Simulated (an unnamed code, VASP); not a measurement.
Ta: VASP beside the unnamed code

```xyz
1
Lattice="-1.6264 1.6264 1.6264 1.6264 -1.6264 1.6264 1.6264 1.6264 -1.6264" Properties=species:S:1:pos:R:3 pbc="T T T"
Ta    0.0000    0.0000    0.0000
```

Alike in both runs: task relaxation of cell and atoms; functional LDA; k mesh 16 × 16 × 16; occupations fermi-dirac, width 0.15 eV; no spin polarisation.

|  | VASP | unnamed code |
| --- | --- | --- |
| version | VASP 6.6.1 | unnamed code |
| potentials or method | VASP PAW LDA potentials, release 64 (Ta_pv), cutoff 600 eV | scalar-relativistic, plane waves, PAW |
| valence electrons in the cell | 11 | 13 |

|  | VASP | unnamed code | unnamed code less VASP |
| --- | --- | --- | --- |
| gap on the k mesh at the Fermi level, each at its own relaxed structure (eV) | none | none | - |
| relaxed volume (Å³/atom) | 17.32 | 17.25 | -0.069 |
| relaxed cell length with the largest relative difference (Å) | 2.823 | 2.819 | -0.0038 |

LDA's correlation is that of Perdew and Zunger in VASP and of Perdew and Wang (1992) in the unnamed code. A gap of «none» marks a metal or a gap that the smearing closes. VASP's potentials hold 11 valence electrons a cell and the unnamed code's 13, so a difference there can come from the potentials and not from the codes.

Spin-orbit coupling is off throughout.

How long it took:

|  | VASP | unnamed code |
| --- | --- | --- |
| wall time | not given | 3.1 s |
| run on | 1 core | 3 threads |
| processor | Intel Xeon Platinum 8488C (Sapphire Rapids) | Intel Xeon at 2.3 GHz |
| launch command | `mpirun -np 1 vasp_std > vasp.out` | `dft run input.yaml --threads 3 --pin off --max-ram 6144MiB --backend cpu --events-out ev --progress --plain --runs-dir out` |

Each run was timed once on a shared host, so it is rough. The unnamed code's time covers its whole relaxation, of 4 steps. The unnamed code was a development build.
